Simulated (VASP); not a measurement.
# SnO2 (rutile type) (P4_2/mnm) in VASP: further runs

SnO2 (rutile type) is run at these levels: r2SCAN; tasks: single point.

Program: VASP 6.6.1. These are calculated values, not measurements. Logs are shortened: lines on timing, memory, paths and dates and some standing lists are left out, and cuts for length are marked.

## (1) The cell of the first run

The structure is tetragonal, space group P4_2/mnm (No. 136). The conventional cell has a = 4.349 Å, b = 4.349 Å, c = 3.067 Å, α = 90.00°, β = 90.00°, γ = 90.00°. Sn (site symmetry mmm) has 6 O at 1.88 to 1.94 Å within 2.5 Å. O (site symmetry m2m) has 3 Sn at 1.88 to 1.94 Å and 1 O at 2.39 Å within 2.5 Å.

## (2) Single point, r2SCAN (9.67 Å³/atom)

POSCAR reads:

```
SnO2
1.0
    4.3489726635      0.0000000000      0.0000000000
    0.0000000000      4.3489726635      0.0000000000
    0.0000000000      0.0000000000      3.0674279789
Sn O
2 4
Direct
    0.0000000000      0.0000000000      0.0000000000
    0.5000000000      0.5000000000      0.5000000000
    0.3055562469      0.3055562469      0.0000000000
    0.6944437531      0.6944437531      0.0000000000
    0.8055562469      0.1944437531      0.5000000000
    0.1944437531      0.8055562469      0.5000000000
```

INCAR.step1 reads:

```
SYSTEM = SnO2
  PREC = Accurate
  ENCUT = 520
  ISMEAR = -1
  SIGMA = 0.05
  LREAL = .False.
  LASPH = .True.
  NELM = 60
  NBANDS = 35
  GGA = PE
  ALGO = Normal
  EDIFF = 1E-4
  LWAVE = .True.
  LCHARG = .False.
```

INCAR.step2 reads:

```
SYSTEM = SnO2
  PREC = Accurate
  ENCUT = 520
  EDIFF = 1E-6
  ISMEAR = -1
  SIGMA = 0.05
  LREAL = .False.
  LASPH = .True.
  NELM = 60
  ALGO = Normal
  ISIF = 2
  LWAVE = .False.
  LCHARG = .False.
  METAGGA = R2SCAN
  LMIXTAU = .True.
  NBANDS = 35
  ISTART = 1
```

KPOINTS reads:

```
regular mesh
0
Gamma
  7 7 10
  0 0 0
```

Potentials or basis: VASP PAW PBE potentials, release 64 (Sn_d, O).

Launch:

```sh
cat potpaw_PBE.64/Sn_d/POTCAR potpaw_PBE.64/O/POTCAR > POTCAR
cp INCAR.step1 INCAR
mpirun -np 1 vasp_std > vasp.out
cp INCAR.step2 INCAR
mpirun -np 1 vasp_std > vasp.out
```

OUTCAR:

```text
SYSTEM = SnO2
   PREC = Accurate
   ENCUT = 520
   EDIFF = 1E-6
   ISMEAR = -1
   LREAL = .False.
   LASPH = .True.
   NELM = 60
   ISIF = 2
   METAGGA = R2SCAN
   ISTART = 1

 ion  position               nearest neighbor table
   1  0.000  0.000  0.000-   3 1.88   4 1.88   5 1.94   6 1.94   5 1.94   6 1.94   2 3.44   2 3.44
                             2 3.44   2 3.44   2 3.44   2 3.44   2 3.44   2 3.44
   2  0.500  0.500  0.500-   5 1.88   6 1.88   3 1.94   4 1.94   3 1.94   4 1.94   1 3.44   1 3.44
                             1 3.44   1 3.44   1 3.44   1 3.44   1 3.44   1 3.44
   3  0.306  0.306  0.000-   1 1.88   2 1.94   2 1.94
   4  0.694  0.694  0.000-   1 1.88   2 1.94   2 1.94
   5  0.806  0.194  0.500-   2 1.88   1 1.94   1 1.94
   6  0.194  0.806  0.500-   2 1.88   1 1.94   1 1.94

  LATTYP: Found a simple tetragonal cell.
 ALAT       =     4.3489726635
 C/A-ratio  =     0.7053224327

  Lattice vectors:

 A1 = (   4.3489726635,   0.0000000000,   0.0000000000)
 A2 = (   0.0000000000,   4.3489726635,   0.0000000000)
 A3 = (   0.0000000000,   0.0000000000,   3.0674279789)

Analysis of symmetry for initial positions (statically):
=====================================================================
 Subroutine PRICEL returns:
 Original cell was already a primitive cell.

 Routine SETGRP: Setting up the symmetry group for a
 simple tetragonal supercell.

 Subroutine GETGRP returns: Found 16 space group operations
 (whereof  8 operations were pure point group operations)
 out of a pool of 16 trial point group operations.

The static configuration has the point symmetry D_2h.
 The point group associated with its full space group is D_4h.

Analysis of symmetry for dynamics (positions and initial velocities):
=====================================================================
 Subroutine PRICEL returns:
 Original cell was already a primitive cell.

 Routine SETGRP: Setting up the symmetry group for a
 simple tetragonal supercell.

 Subroutine GETGRP returns: Found 16 space group operations
 (whereof  8 operations were pure point group operations)
 out of a pool of 16 trial point group operations.

The dynamic configuration has the point symmetry D_2h.
 The point group associated with its full space group is D_4h.

 Subroutine INISYM returns: Found 16 space group operations
[... 103 lines left out ...]
   ENCUT  =  520.0 eV  38.22 Ry    6.18 a.u.   8.09  8.09  5.70*2*pi/ulx,y,z
   NELM   =     60;   NELMIN=  2; NELMDL=  0     # of ELM steps
   EDIFF  = 0.1E-05   stopping-criterion for ELM
   LREAL  =      F    real-space projection
   EDIFFG = 0.1E-04   stopping-criterion for IOM
   NSW    =      0    number of steps for IOM
   IBRION =     -1    ionic relax: 0-MD 1-quasi-New 2-CG
   NFREE  =      0    steps in history (QN), initial steepest desc. (CG)
   ISIF   =      2    stress and relaxation
   ISYM   =      2    0-nonsym 1-usesym 2-fastsym
   POTIM  = 0.5000    time-step for ionic-motion
   TEBEG  =    0.0;   TEEND  =   0.0 temperature during run
   PSTRESS=    0.0 pullay stress
   NELECT =      52.0000    total number of electrons
   NUPDOWN=      -1.0000    fix difference up-down
   EMIN   =  10.00;   EMAX   =-10.00  energy-range for DOS
   EFERMI =   0.00;   METHOD = LEGACY
   ISMEAR =    -1;   SIGMA  =   0.05  broadening in eV -4-tet -1-fermi 0-gaus
   EFERMI_NEDOS =   21; number of points for ismear=-14 and -15
   IALGO  =     38    algorithm
   IMIX   =      4    mixing-type and parameters
     AMIX     =   0.40;   BMIX     =  1.00
     AMIX_MAG =   1.60;   BMIX_MAG =  1.00
  volume/ion in A,a.u.               =       9.67        65.25
  Fermi-wavevector in a.u.,A,eV,Ry     =   1.578435  2.982810 33.898331  2.491457
  Thomas-Fermi vector in A             =   2.678966
   LORBIT       =      0    0 simple, 1 ext, 2 COOP (PROOUT), +10 PAW based schemes
   METAGGA = R2SCAN    functional components
   LHFCALC =     F    Hartree Fock is set to
   AEXX    =    0.0000 exact exchange contribution
   IVDW    =     0    specifies the selected vdW correction
   LEPSILON=     F    determine dielectric tensor
   LRPA    =     F    only Hartree local field effects (RPA)
 non-spin polarized calculation
  energy-cutoff  :      520.00
  volume of cell :       58.02
 maximum number of plane-waves:      1588
   NGX = 17   NGY = 17   NGZ = 11

 number of electron      52.0000041 magnetization

 Free energy of the ion-electron system (eV)
  ---------------------------------------------------
  ext. energy  EPLUGINS =         0.00000000
  ---------------------------------------------------
  free energy    TOTEN  =       -81.59846599 eV

  energy without entropy =      -81.59846599  energy(sigma->0) =      -81.59846599

 E-fermi :   9.3645     XC(G=0): -13.3225

 val. band max:        8.3907180472   @ k =   0.0000   0.0000   0.0000
 cond. band min:      13.0838465912   @ k =   0.0000   0.0000   0.0000
 fundamental gap:      4.6931285440
 Fermi energy:         9.3645016054

 k-point     1 :       0.0000    0.0000    0.0000
  band No.  band energies     occupation
      1     -14.0018      2.00000
      2     -13.3463      2.00000
      3     -11.8931      2.00000
      4     -11.5625      2.00000
      5     -11.5625      2.00000
      6     -11.5222      2.00000
[... 901 lines left out ...]
     34      23.3758      0.00000
     35      23.5363      0.00000

 [... further k-points ...]

------------------------ aborting loop because EDIFF is reached ----------------------------------------

  FORCE on cell =-STRESS in cart. coord.  units (eV):
  Direction    XX          YY          ZZ          XY          YZ          ZX
  --------------------------------------------------------------------------------------
  -------------------------------------------------------------------------------------
  Total       28.9494331     28.9494331     29.2282175      0.0000000      0.0000000      0.0000000
  in kB      799.4713694    799.4713694    807.1703164      0.0000000      0.0000000      0.0000000
  external PRESSURE =     802.0376850 kB  Pullay stress =       0.0000000 kB

 VOLUME and BASIS-vectors are now :
 -----------------------------------------------------------------------------
  energy-cutoff  :      520.00
  volume of cell :       58.02
      direct lattice vectors                 reciprocal lattice vectors
     4.348972663  0.000000000  0.000000000     0.229939362  0.000000000  0.000000000
     0.000000000  4.348972663  0.000000000     0.000000000  0.229939362  0.000000000
     0.000000000  0.000000000  3.067427979     0.000000000  0.000000000  0.326006024

 POSITION                                       TOTAL-FORCE (eV/Angst)
 -----------------------------------------------------------------------------------
      0.00000      0.00000      0.00000        -0.000000      0.000000     -0.000000
      2.17449      2.17449      1.53371        -0.000000      0.000000     -0.000000
      1.32886      1.32886      0.00000        -0.012725     -0.012725      0.000000
      3.02012      3.02012      0.00000         0.012725      0.012725     -0.000000
      3.50334      0.84563      1.53371        -0.012725      0.012725     -0.000000
      0.84563      3.50334      1.53371         0.012725     -0.012725     -0.000000
 -----------------------------------------------------------------------------------
    total drift:                                0.000000     -0.000000     -0.000000

  FREE ENERGIE OF THE ION-ELECTRON SYSTEM (eV)
  ---------------------------------------------------
  free  energy   TOTEN  =       -81.5984659944 eV

  energy  without entropy=      -81.5984659944  energy(sigma->0) =      -81.59846599
```

Wall time 1.9 min (1 thread of Intel Xeon 6975P-C (Granite Rapids), shared host); peak memory 0.23 GiB.

Results:

* Free energy: -81.5985 eV
* Pressure: 80.2 GPa
* Largest force: 0.018 eV/Å
* Band gap on the k mesh: 4.69 eV

Forces on the atoms (eV/Å):
```
Sn   0.000  0.000  0.000
Sn   0.000  0.000  0.000
O   -0.013 -0.013  0.000
O    0.013  0.013  0.000
O   -0.013  0.013  0.000
O    0.013 -0.013  0.000
```

Caveat: the cell stands under pressure; the PAW data sets were made with another functional, which shifts forces and pressure a little; spin-orbit coupling is left out, which moves the levels of the heavy elements. A k mesh can miss the band edges.

## (3) Single point, r2SCAN

This run uses another cell than the first one, of 7.49 Å³/atom.

POSCAR reads:

```
SnO2
1.0
    3.8643013652      0.0000000000      0.0000000000
    0.0000000000      3.8643013652      0.0000000000
    0.0000000000      0.0000000000      3.0109771242
Sn O
2 4
Direct
    0.0000000000      0.0000000000      0.0000000000
    0.5000000000      0.5000000000      0.5000000000
    0.3134873093      0.3134873093      0.0000000000
    0.6865126907      0.6865126907      0.0000000000
    0.8134873093      0.1865126907      0.5000000000
    0.1865126907      0.8134873093      0.5000000000
```

INCAR.step1 reads:

```
SYSTEM = SnO2
ALGO = Normal
EDIFF = 1E-4
ENCUT = 520
GGA = PE
ISMEAR = -1
LASPH = .True.
LCHARG = .False.
LREAL = .False.
LWAVE = .True.
NBANDS = 35
NELM = 80
PREC = Accurate
SIGMA = 0.05
```

INCAR.step2 reads:

```
SYSTEM = SnO2
ALGO = Normal
EDIFF = 1E-7
ENCUT = 520
ISIF = 2
ISMEAR = -1
ISTART = 1
LASPH = .True.
LCHARG = .False.
LMIXTAU = .True.
LREAL = .False.
LWAVE = .False.
METAGGA = R2SCAN
NBANDS = 35
NELM = 80
PREC = Accurate
SIGMA = 0.05
```

KPOINTS reads:

```
k-points
0
Gamma
  7 7 10
  0 0 0
```

Potentials or basis: VASP PAW PBE potentials, release 64 (Sn_d, O).

Launch:

```sh
cat potpaw_PBE.64/Sn_d/POTCAR potpaw_PBE.64/O/POTCAR > POTCAR
cp INCAR.step1 INCAR
mpirun -np 1 vasp_std > vasp.out
cp INCAR.step2 INCAR
mpirun -np 1 vasp_std > vasp.out
```

Run time: 3.5 min. Hardware: 1 thread of AMD EPYC 9R45 (Zen 5), shared host; peak memory 0.18 GiB.

Results (log left out):

| Quantity | Value |
| --- | --- |
| Free energy | -68.0735 eV |
| Pressure | 285.6 GPa |
| Largest force | 0.289 eV/Å |
| Band gap on the k mesh | 6.76 eV (least direct gap 8.33 eV) |

Forces in eV/Å, atoms in the order of the input:
```
Sn   0.000  0.000  0.000
Sn   0.000  0.000  0.000
O   -0.204 -0.204  0.000
O    0.204  0.204  0.000
O   -0.204  0.204  0.000
O    0.204 -0.204  0.000
```

Stress tensor (GPa, compression positive):
```
283.81   0.00   0.00
  0.00 283.81   0.00
  0.00   0.00 289.09
```

Levels at points of the mesh, in eV from the valence-band top:
| k point | band 23 | band 24 | band 25 | band 26 | band 27 | band 28 | band 29 | band 30 |
| --- | --- | --- | --- | --- | --- | --- | --- | --- |
| (0.00, 0.00, 0.00) | -2.18 | -1.93 | -1.93 | -1.57 | 6.76 | 7.47 | 7.47 | 7.70 |
| (0.00, 0.00, 0.50) | -3.33 | -3.33 | -3.08 | -3.08 | 11.78 | 11.78 | 12.09 | 12.09 |

Caveat: the stress differs along the axes, from 284 to 289 GPa; the PAW data sets were made with another functional, which shifts forces and pressure a little; spin-orbit coupling is left out, which moves the levels of the heavy elements. A k mesh can miss the band edges.

[end of part 1 of 2]
